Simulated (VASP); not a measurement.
# ZnS (an interface model) in VASP: further runs, part 2 of 2

VASP 6.6.1. The steps go on from the part before.

## 3. Single point, PBE

Contents of INCAR:

```
ALGO = Normal ; EDIFF = 1E-6
ENCUT = 400 ; GGA = PE
GGA_COMPAT = False ; ISIF = 2
ISMEAR = 0 ; LASPH = True
LCHARG = False ; LREAL = False
LWAVE = False ; NBANDS = 86
NELM = 120 ; PREC = Accurate
SIGMA = 0.03
```

Contents of KPOINTS:

```
k-points
0
Gamma
  6 6 2
```

Contents of POSCAR:

```
ZnS
1.0
    3.8492409112      0.0000000000      0.0000000000
   -1.9246204556      3.3335404481      0.0000000000
    0.0000000000      0.0000000000     25.1431338450
Zn S
8 8
Direct
    0.0000000000      0.0000000000      0.0000000000
    0.3333330000      0.6666670000      0.1250000151
    0.6666670000      0.3333330000      0.2500000302
    0.0000000000      0.0000000000      0.3750000454
    0.3333330000      0.6666670000      0.5000000605
    0.0000000000      0.0000000000      0.6250000756
    0.6666670000      0.3333330000      0.7500000907
    0.3333330000      0.6666670000      0.8750001058
    0.0000000000      0.0000000000      0.0937500013
    0.3333330000      0.6666670000      0.2187500164
    0.6666670000      0.3333330000      0.3437500315
    0.0000000000      0.0000000000      0.4687500466
    0.3333330000      0.6666670000      0.5937500617
    0.0000000000      0.0000000000      0.7187500769
    0.6666670000      0.3333330000      0.8437500920
    0.3333330000      0.6666670000      0.9687501071
```

Potentials or basis: VASP PAW PBE potentials, release 64 (Zn, S).

Started as:

```
$ cat potpaw_PBE.64/Zn/POTCAR potpaw_PBE.64/S/POTCAR > POTCAR
$ mpirun -np 1 vasp_std > vasp.out
```

OUTCAR:

```text
EDIFF = 1E-6
   ENCUT = 400
   GGA = PE
   ISIF = 2
   ISMEAR = 0
   LASPH = True
   LREAL = False
   NELM = 120
   PREC = Accurate

 ion  position               nearest neighbor table
   1  0.000  0.000  0.000-  16 2.36   9 2.36  16 2.36  16 2.36
   2  0.333  0.667  0.125-   9 2.36  10 2.36   9 2.36   9 2.36
   3  0.667  0.333  0.250-  10 2.36  10 2.36  11 2.36  10 2.36
   4  0.000  0.000  0.375-  11 2.36  12 2.36  11 2.36  11 2.36
   5  0.333  0.667  0.500-  12 2.36  13 2.36  12 2.36  12 2.36
   6  0.000  0.000  0.625-  13 2.36  14 2.36  13 2.36  13 2.36
[... 8 lines left out ...]
  15  0.667  0.333  0.844-   8 2.36   8 2.36   7 2.36   8 2.36
  16  0.333  0.667  0.969-   1 2.36   8 2.36   1 2.36   1 2.36

  LATTYP: Found a hexagonal cell.
 ALAT       =     3.8492409112
 C/A-ratio  =     6.5319719979

  Lattice vectors:

 A1 = (   3.8492409112,   0.0000000000,   0.0000000000)
 A2 = (  -1.9246204556,   3.3335404481,   0.0000000000)
 A3 = (   0.0000000000,   0.0000000000,  25.1431338450)

Analysis of symmetry for initial positions (statically):
=====================================================================
 Subroutine PRICEL returns:
 Original cell was already a primitive cell.

 Routine SETGRP: Setting up the symmetry group for a
 hexagonal supercell.

 Subroutine GETGRP returns: Found 12 space group operations
 (whereof  6 operations were pure point group operations)
 out of a pool of 24 trial point group operations.

The static configuration has the point symmetry C_3v.
 The point group associated with its full space group is C_6v.

Analysis of symmetry for dynamics (positions and initial velocities):
=====================================================================
 Subroutine PRICEL returns:
 Original cell was already a primitive cell.

[... 146 lines left out ...]
  volume/ion in A,a.u.               =      20.16       136.07
  Fermi-wavevector in a.u.,A,eV,Ry     =   1.251110  2.364256 21.296885  1.565277
  Thomas-Fermi vector in A             =   2.385073
   LORBIT       =      0    0 simple, 1 ext, 2 COOP (PROOUT), +10 PAW based schemes
   GGA     = PE    functional components
   LHFCALC =     F    Hartree Fock is set to
   AEXX    =    0.0000 exact exchange contribution
   IVDW    =     0    specifies the selected vdW correction
   LEPSILON=     F    determine dielectric tensor
   LRPA    =     F    only Hartree local field effects (RPA)
 non-spin polarized calculation
 Gauss-broadening in eV      SIGMA  =   0.03
  energy-cutoff  :      400.00
  volume of cell :      322.63
 maximum number of plane-waves:      5903
 NGX is ok and might be reduce to    28
   NGX = 13   NGY = 13   NGZ = 83

 number of electron     143.9999841 magnetization

 Free energy of the ion-electron system (eV)
  ---------------------------------------------------
  ext. energy  EPLUGINS =         0.00000000
  ---------------------------------------------------
  free energy    TOTEN  =       -54.78590355 eV

  energy without entropy =      -54.78590355  energy(sigma->0) =      -54.78590355

 E-fermi :   2.0557     XC(G=0):  -9.5256

 val. band max:        1.9124500176   @ k =   0.0000   0.0000   0.0000
 cond. band min:       3.9449334025   @ k =   0.0000   0.0000   0.0000
 fundamental gap:      2.0324833849
 Fermi energy:         2.0556858203

 k-point     1 :       0.0000    0.0000    0.0000
  band No.  band energies     occupation
      1     -11.0834      2.00000
      2     -10.9739      2.00000
      3     -10.9671      2.00000
      4     -10.6795      2.00000
      5     -10.6734      2.00000
      6     -10.3481      2.00000
[... 1207 lines left out ...]
     83       8.1448      0.00000
     84       8.1448      0.00000
 [bands above 84 left out]

------------------------ aborting loop because EDIFF is reached ----------------------------------------

  FORCE on cell =-STRESS in cart. coord.  units (eV):
  Direction    XX          YY          ZZ          XY          YZ          ZX
  --------------------------------------------------------------------------------------
  -------------------------------------------------------------------------------------
  Total       -0.3465160     -0.3465160     -0.1827150      0.0000000      0.0000000      0.0000000
  in kB       -1.7208127     -1.7208128     -0.9073702      0.0000000      0.0000000      0.0000000
  external PRESSURE =      -1.4496652 kB  Pullay stress =       0.0000000 kB

 VOLUME and BASIS-vectors are now :
 -----------------------------------------------------------------------------
  energy-cutoff  :      400.00
  volume of cell :      322.63
      direct lattice vectors                 reciprocal lattice vectors
     3.849240911  0.000000000  0.000000000     0.259791482  0.149990680  0.000000000
    -1.924620456  3.333540448  0.000000000     0.000000000  0.299981361  0.000000000
     0.000000000  0.000000000 25.143133845     0.000000000  0.000000000  0.039772290

 POSITION                                       TOTAL-FORCE (eV/Angst)
 -----------------------------------------------------------------------------------
      0.00000      0.00000      0.00000        -0.000000      0.000000     -0.005791
     -0.00000      2.22236      3.14289         0.000000     -0.000000      0.006461
      1.92462      1.11118      6.28578        -0.000000     -0.000000     -0.001647
      0.00000      0.00000      9.42868         0.000000     -0.000000     -0.001248
     -0.00000      2.22236     12.57157         0.000000     -0.000000     -0.005791
      0.00000      0.00000     15.71446        -0.000000     -0.000000      0.006461
[... 8 lines left out ...]
      1.92462      1.11118     21.21452         0.000000     -0.000000      0.001191
     -0.00000      2.22236     24.35741         0.000000      0.000000     -0.023999
 -----------------------------------------------------------------------------------
    total drift:                                0.001278     -0.000742      0.005916

  FREE ENERGIE OF THE ION-ELECTRON SYSTEM (eV)
  ---------------------------------------------------
  free  energy   TOTEN  =       -54.7859035523 eV

  energy  without entropy=      -54.7859035523  energy(sigma->0) =      -54.78590355
```

OSZICAR:

```text
N       E                     dE             d eps       ncg     rms          rms(c)
DAV:   1     0.118905447274E+04    0.11891E+04   -0.55210E+04  2408   0.168E+03
DAV:   2     0.140352614248E+03   -0.10487E+04   -0.10059E+04  2408   0.429E+02
DAV:   3    -0.461280264334E+02   -0.18648E+03   -0.18093E+03  2700   0.164E+02
DAV:   4    -0.579269930230E+02   -0.11799E+02   -0.11716E+02  2740   0.423E+01
DAV:   5    -0.581987877526E+02   -0.27179E+00   -0.27120E+00  2736   0.652E+00    0.189E+01
DAV:   6    -0.546475913880E+02    0.35512E+01   -0.71475E+00  3618   0.434E+01    0.145E+01
DAV:   7    -0.551017300791E+02   -0.45414E+00   -0.12592E+01  2776   0.987E+00    0.526E+00
DAV:   8    -0.548025567082E+02    0.29917E+00   -0.11067E+00  2960   0.726E+00    0.189E+00
DAV:   9    -0.547846315633E+02    0.17925E-01   -0.31843E-01  3048   0.393E+00    0.608E-01
DAV:  10    -0.547847123136E+02   -0.80750E-04   -0.17213E-02  2872   0.173E+00    0.458E-01
DAV:  11    -0.547849888500E+02   -0.27654E-03   -0.24590E-03  2824   0.243E-01    0.435E-01
DAV:  12    -0.547868778233E+02   -0.18890E-02   -0.44350E-03  3472   0.669E-01    0.207E-01
DAV:  13    -0.547859255680E+02    0.95226E-03   -0.28011E-03  3064   0.546E-01    0.193E-01
DAV:  14    -0.547858956729E+02    0.29895E-04   -0.52233E-04  2832   0.111E-01    0.111E-01
DAV:  15    -0.547859032898E+02   -0.76170E-05   -0.65071E-05  2752   0.493E-02    0.105E-01
DAV:  16    -0.547859035523E+02   -0.26243E-06   -0.41049E-07  1528   0.785E-03
   1 F= -.54785904E+02 E0= -.54785904E+02  d E =-.593493E-13
```

Run time: 8.9 min. Hardware: 1 thread of Oxide Virtual Turin-like, shared host; peak memory 0.41 GiB.

Results:

- Free energy: -54.7859 eV
- Pressure: -0.1 GPa
- Largest force: 0.027 eV/Å
- Band gap on the k mesh: 2.03 eV

Forces in eV/Å, atoms in the order of the input:
```
Zn   0.000  0.000 -0.006
Zn   0.000  0.000  0.006
Zn   0.000  0.000 -0.002
Zn   0.000  0.000 -0.001
Zn   0.000  0.000 -0.006
Zn   0.000  0.000  0.006
Zn   0.000  0.000 -0.002
Zn   0.000  0.000 -0.001
S    0.000  0.000  0.027
S    0.000  0.000 -0.002
S    0.000  0.000  0.001
S    0.000  0.000 -0.024
S    0.000  0.000  0.027
S    0.000  0.000 -0.002
S    0.000  0.000  0.001
S    0.000  0.000 -0.024
```

Stress tensor (GPa, compression positive):
```
-0.17  0.00  0.00
 0.00 -0.17  0.00
 0.00  0.00 -0.09
```
